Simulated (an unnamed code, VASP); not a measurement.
# Two plane-wave programs on SiGe7

```
Ge Si
1.0
     5.63886    0.00000    0.00000
     0.00000   -5.63886    0.00000
     0.00000    0.00000   -5.63886
Ge Si
7 1
Direct
  0.74706 0.74706 0.74706
  0.25294 0.25294 0.74706
  0.25294 0.74706 0.25294
  0.74706 0.25294 0.25294
  0.50000 0.00000 0.00000
  0.00000 0.50000 0.00000
  0.00000 0.00000 0.50000
  0.50000 0.50000 0.50000
```

Alike in both runs: task relaxation of cell and atoms; functional PBEsol; k mesh 6 × 6 × 6; occupations gaussian, width 0.01 eV; no spin polarisation.

|  | VASP | unnamed code |
| --- | --- | --- |
| version | VASP 6.6.1 | unnamed code |
| potentials or method | VASP PAW PBE potentials, release 64 (Ge_d, Si) | scalar-relativistic, plane waves, PAW |
| plane-wave cutoff (eV) | 500 | 420 |
| valence electrons in the cell | 102 | 102 |

The unnamed code gave:

| Property | Result |
| --- | --- |
| gap on the k mesh at the Fermi level, each at its own relaxed structure (eV) | 0.16 |
| relaxed volume (Å³/atom) | 22.41 |
| relaxed length of the cell vector where the two differ most in proportion (Å) | 5.639 |

What did VASP give for the same quantities?

gap on the k mesh at the Fermi level, each at its own relaxed structure (eV): 0.17; relaxed volume (Å³/atom): 22.38; relaxed length of the cell vector where the two differ most in proportion (Å): 5.636.

VASP's potentials were made for PBE, not for PBEsol.

How long it took:

|  | VASP | unnamed code |
| --- | --- | --- |
| wall time | not given | 26 s |
| run on | 1 core | 2 threads |
| processor | Intel Xeon 8259CL | Intel Xeon Platinum 8259CL (Skylake/Cascade Lake) |
| launch command | `mpirun -np 1 vasp_std > vasp.out` | `dft run input.yaml --threads 2 --pin off --max-ram 5120MiB --backend cpu --events-out ev --progress --plain --runs-dir out` |

Each run was timed once on a host shared with other jobs, which can slow it. The unnamed code's time covers its whole relaxation, of 2 steps. The unnamed code was a development build.
